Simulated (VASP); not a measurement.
# VGa3Co (Cmcm) in VASP: single point with r2SCAN

Aim: the single point of VGa3Co with r2SCAN.

All numbers are computed with VASP 6.6.1; they aren't measurements. Logs are shortened: lines on timing, memory, paths and dates and some standing lists are left out, and cuts for length are marked.

## (1) The cell of the first run

Symmetry: Cmcm, No. 63, orthorhombic system. Conventional cell: a = 3.688 Å, b = 21.290 Å, c = 3.615 Å, α = 90.00°, β = 90.00°, γ = 90.00°. Co (site symmetry m2m) has 7 Ga at 2.15 to 2.67 Å within 2.8 Å. Ga (site symmetry m2m) has 2 Ga at 1.86 Å and 2 Co at 2.15 Å within 2.5 Å. Ga (site symmetry m2m) has 2 Ga at 1.86 Å and 5 Co at 2.58 to 2.67 Å within 2.7 Å. Within 2.8 Å of Ga (site symmetry m2m) lie 3 Ga at 2.10 to 2.73 Å and 6 V at 2.77 Å. Within 3.7 Å of V (site symmetry m2m) lie 12 Ga at 2.77 to 3.10 Å and 2 Co at 3.36 Å and 6 V at 3.56 to 3.69 Å.

## (2) Single point, r2SCAN

File POSCAR:

```
VGa3Co
1.0
    3.6878090000      0.0000000000      0.0000000000
    1.8439050000    -10.6449100000      0.0000000000
    0.0000000000      0.0000000000     -3.6150230000
Co Ga V
2 6 2
Direct
    0.2050000000      0.5900000000      0.7500000000
    0.7950000000      0.4100000000      0.2500000000
    0.6530000000      0.6940000000      0.7500000000
    0.3470000000      0.3060000000      0.2500000000
    0.3260000000      0.3480000000      0.7500000000
    0.6740000000      0.6520000000      0.2500000000
    0.5250000000      0.9500000000      0.7500000000
    0.4750000000      0.0500000000      0.2500000000
    0.9280000000      0.1440000000      0.7500000000
    0.0720000000      0.8560000000      0.2500000000
```

File INCAR.step1:

```
SYSTEM = VGa3Co
PREC = Accurate
ENCUT = 660
ISMEAR = -1
SIGMA = 0.1
LREAL = .FALSE.
LASPH = .TRUE.
NELM = 120
NBANDS = 72
ISYM = 0
GGA = PE
ALGO = Normal
EDIFF = 1E-5
LWAVE = .TRUE.
LCHARG = .FALSE.
GGA_COMPAT = .FALSE.
KPAR = 4
```

File INCAR.step2:

```
SYSTEM = VGa3Co
PREC = Accurate
ENCUT = 660
EDIFF = 1E-6
ISMEAR = -1
SIGMA = 0.1
LREAL = .FALSE.
LASPH = .TRUE.
NELM = 120
ALGO = Normal
ISIF = 2
LWAVE = .FALSE.
LCHARG = .TRUE.
METAGGA = R2SCAN
LMIXTAU = .TRUE.
LVHAR = .TRUE.
NBANDS = 72
ISYM = 0
ISTART = 1
GGA_COMPAT = .FALSE.
KPAR = 4
```

File KPOINTS:

```
Automatic mesh
0
Gamma
  5 5 5
  0.5 0.5 0.5
```

Potentials or basis: VASP PAW PBE potentials, release 64 (Co, Ga_d, V_sv).

Launch:

```console
cat potpaw_PBE.64/Co/POTCAR potpaw_PBE.64/Ga_d/POTCAR potpaw_PBE.64/V_sv/POTCAR > POTCAR
cp INCAR.step1 INCAR
mpirun -np 4 vasp_std > vasp.out
cp INCAR.step2 INCAR
mpirun -np 4 vasp_std > vasp.out
```

OUTCAR:

```text
SYSTEM = VGa3Co
   PREC = Accurate
   ENCUT = 660
   EDIFF = 1E-6
   ISMEAR = -1
   LREAL = .FALSE.
   LASPH = .TRUE.
   NELM = 120
   ISIF = 2
   METAGGA = R2SCAN
   ISYM = 0
   ISTART = 1

 ion  position               nearest neighbor table
   1  0.205  0.590  0.750-   3 2.15   3 2.15   5 2.58   6 2.67   6 2.67   6 2.67   6 2.67
   2  0.795  0.410  0.250-   4 2.15   4 2.15   6 2.58   5 2.67   5 2.67   5 2.67   5 2.67
   3  0.653  0.694  0.750-   6 1.86   6 1.86   1 2.15   1 2.15   7 2.73
   4  0.347  0.306  0.250-   5 1.86   5 1.86   2 2.15   2 2.15   8 2.73
   5  0.326  0.348  0.750-   4 1.86   4 1.86   1 2.58   2 2.67   2 2.67   2 2.67   2 2.67   9 2.85
                             9 2.85
   6  0.674  0.652  0.250-   3 1.86   3 1.86   2 2.58   1 2.67   1 2.67   1 2.67   1 2.67  10 2.85
                            10 2.85
   7  0.525  0.950  0.750-   8 2.10   8 2.10   3 2.73   9 2.77   9 2.77  10 2.77  10 2.77  10 2.77
                            10 2.77
   8  0.475  0.050  0.250-   7 2.10   7 2.10   4 2.73  10 2.77  10 2.77   9 2.77   9 2.77   9 2.77
                             9 2.77
   9  0.928  0.144  0.750-   7 2.77   7 2.77   8 2.77   8 2.77   8 2.77   8 2.77   5 2.85   5 2.85

  10  0.072  0.856  0.250-   8 2.77   8 2.77   7 2.77   7 2.77   7 2.77   7 2.77   6 2.85   6 2.85

IMPORTANT INFORMATION: All symmetrisations will be switched off!
NOSYMM: (Re-)initialisation of all symmetry stuff for point group C_1.

----------------------------------------------------------------------------------------

                                     Primitive cell

  volume of cell :     141.9128

  direct lattice vectors                    reciprocal lattice vectors
     3.687809000  0.000000000  0.000000000     0.271163718  0.046970819  0.000000000
     1.843905000-10.644910000  0.000000000     0.000000000 -0.093941612  0.000000000
     0.000000000  0.000000000 -3.615023000     0.000000000  0.000000000 -0.276623413

  length of vectors
     3.687809000 10.803429759  3.615023000     0.275201780  0.093941612  0.276623413

  position of ions in fractional coordinates (direct lattice)
     0.205000000  0.590000000  0.750000000
     0.795000000  0.410000000  0.250000000
     0.653000000  0.694000000  0.750000000
     0.347000000  0.306000000  0.250000000
     0.326000000  0.348000000  0.750000000
     0.674000000  0.652000000  0.250000000
     0.525000000  0.950000000  0.750000000
     0.475000000  0.050000000  0.250000000
     0.928000000  0.144000000  0.750000000
     0.072000000  0.856000000  0.250000000
[... 92 lines left out ...]
   ISYM   =      0    0-nonsym 1-usesym 2-fastsym
   POTIM  = 0.5000    time-step for ionic-motion
   TEBEG  =    0.0;   TEEND  =   0.0 temperature during run
   PSTRESS=    0.0 pullay stress
   NELECT =     122.0000    total number of electrons
   NUPDOWN=      -1.0000    fix difference up-down
   EMIN   =  10.00;   EMAX   =-10.00  energy-range for DOS
   EFERMI =   0.00;   METHOD = LEGACY
   ISMEAR =    -1;   SIGMA  =   0.10  broadening in eV -4-tet -1-fermi 0-gaus
   EFERMI_NEDOS =   21; number of points for ismear=-14 and -15
   IALGO  =     38    algorithm
   IMIX   =      4    mixing-type and parameters
     AMIX     =   0.40;   BMIX     =  1.00
     AMIX_MAG =   1.60;   BMIX_MAG =  1.00
  volume/ion in A,a.u.               =      14.19        95.77
  Fermi-wavevector in a.u.,A,eV,Ry     =   1.556638  2.941619 32.968572  2.423122
  Thomas-Fermi vector in A             =   2.660405
   LORBIT       =      0    0 simple, 1 ext, 2 COOP (PROOUT), +10 PAW based schemes
   METAGGA = R2SCAN    functional components
   LHFCALC =     F    Hartree Fock is set to
   AEXX    =    0.0000 exact exchange contribution
   IVDW    =     0    specifies the selected vdW correction
   LEPSILON=     F    determine dielectric tensor
   LRPA    =     F    only Hartree local field effects (RPA)
 non-spin polarized calculation
  energy-cutoff  :      660.00
  volume of cell :      141.91
 maximum number of plane-waves:      5477
   NGX = 15   NGY = 45   NGZ = 15

 number of electron     122.0000030 magnetization

 Free energy of the ion-electron system (eV)
  ---------------------------------------------------
  ext. energy  EPLUGINS =         0.00000000
  ---------------------------------------------------
  free energy    TOTEN  =      -109.03848647 eV

  energy without entropy =     -108.80362197  energy(sigma->0) =     -108.92105422

 E-fermi :   8.2219     XC(G=0): -13.3895

 val. band max:        8.2199298602   @ k =  -0.1000  -0.1000   0.1000
 cond. band min:       8.2600160934   @ k =   0.1000   0.5000   0.5000
 fundamental gap:      0.0400862332
 Fermi energy:         8.2219135725

 k-point     1 :       0.1000    0.1000    0.1000
  band No.  band energies     occupation
      1     -59.0261      2.00000
      2     -59.0246      2.00000
      3     -31.8112      2.00000
      4     -31.7918      2.00000
      5     -31.7607      2.00000
      6     -31.7580      2.00000
[... 1789 lines left out ...]
     71      12.2320      0.00000
     72      13.1444      0.00000

 [... further k-points ...]

------------------------ aborting loop because EDIFF is reached ----------------------------------------

  FORCE on cell =-STRESS in cart. coord.  units (eV):
  Direction    XX          YY          ZZ          XY          YZ          ZX
  --------------------------------------------------------------------------------------
  -------------------------------------------------------------------------------------
  Total       -1.7716333      0.9736399     93.9454195     -0.0008918      0.0000000      0.0000015
  in kB      -20.0015170     10.9922718   1060.6319702     -0.0100681      0.0000002      0.0000175
  external PRESSURE =     350.5409083 kB  Pullay stress =       0.0000000 kB

 VOLUME and BASIS-vectors are now :
 -----------------------------------------------------------------------------
  energy-cutoff  :      660.00
  volume of cell :      141.91
      direct lattice vectors                 reciprocal lattice vectors
     3.687809000  0.000000000  0.000000000     0.271163718  0.046970819  0.000000000
     1.843905000-10.644910000  0.000000000     0.000000000 -0.093941612  0.000000000
     0.000000000  0.000000000 -3.615023000     0.000000000  0.000000000 -0.276623413

 POSITION                                       TOTAL-FORCE (eV/Angst)
 -----------------------------------------------------------------------------------
      1.84390     -6.28050     -2.71127        -0.000076      2.373238      0.000000
      3.68781     -4.36441     -0.90376         0.000068     -2.373505     -0.000000
      3.68781     -7.38757     -2.71127         0.000435     -9.017386      0.000000
      1.84390     -3.25734     -0.90376        -0.000438      9.017549      0.000001
      1.84390     -3.70443     -2.71127         0.003280     -6.745453      0.000000
      3.68781     -6.94048     -0.90376        -0.003288      6.745327      0.000000
      3.68781    -10.11266     -2.71127         0.004036      4.461451      0.000001
      1.84390     -0.53225     -0.90376        -0.004041     -4.461012     -0.000002
      3.68781     -1.53287     -2.71127        -0.000253     -0.549080     -0.000000
      1.84390     -9.11204     -0.90376         0.000275      0.548870      0.000000
 -----------------------------------------------------------------------------------
    total drift:                                0.000006      0.000488     -0.000005

  FREE ENERGIE OF THE ION-ELECTRON SYSTEM (eV)
  ---------------------------------------------------
  free  energy   TOTEN  =      -109.0384864673 eV

  energy  without entropy=     -108.8036219651  energy(sigma->0) =     -108.92105422
```

OUTCAR.step1:

```text
SYSTEM = VGa3Co
   PREC = Accurate
   ENCUT = 660
   ISMEAR = -1
   LREAL = .FALSE.
   LASPH = .TRUE.
[... 2019 lines left out ...]
      1.84390     -0.53225     -0.90376         0.000011     -4.593719      0.000005
      3.68781     -1.53287     -2.71127        -0.000081     -0.536344      0.000006
      1.84390     -9.11204     -0.90376         0.000077      0.536784      0.000006
 -----------------------------------------------------------------------------------
    total drift:                                0.000051     -0.001654     -0.000056

  FREE ENERGIE OF THE ION-ELECTRON SYSTEM (eV)
  ---------------------------------------------------
  free  energy   TOTEN  =       -35.0119388702 eV

  energy  without entropy=      -34.7550081067  energy(sigma->0) =      -34.88347349
```

Run time: 27 min. Hardware: 4 MPI ranks of Intel Xeon 6975P-C (Granite Rapids), shared host; peak memory 1.4 GiB.

What came out:

- Free energy: -109.0385 eV
- Pressure: 35.1 GPa
- Largest force: 9.018 eV/Å
- Band gap on the k mesh: zero (bands 61 and 62 overlap by 0.32 eV)

Forces in eV/Å, atoms in the order of the input:
```
Co   0.000  2.373  0.000
Co   0.000 -2.374  0.000
Ga   0.000 -9.017  0.000
Ga   0.000  9.018  0.000
Ga   0.003 -6.745  0.000
Ga  -0.003  6.745  0.000
Ga   0.004  4.461  0.000
Ga  -0.004 -4.461  0.000
V    0.000 -0.549  0.000
V    0.000  0.549  0.000
```

Stress tensor (GPa, compression positive):
```
 -2.00   0.00   0.00
  0.00   1.10   0.00
  0.00   0.00 106.06
```

Caveat: the cell stands under pressure; the PAW data sets were made with another functional, which shifts forces and pressure a little; the run has no spin polarisation.
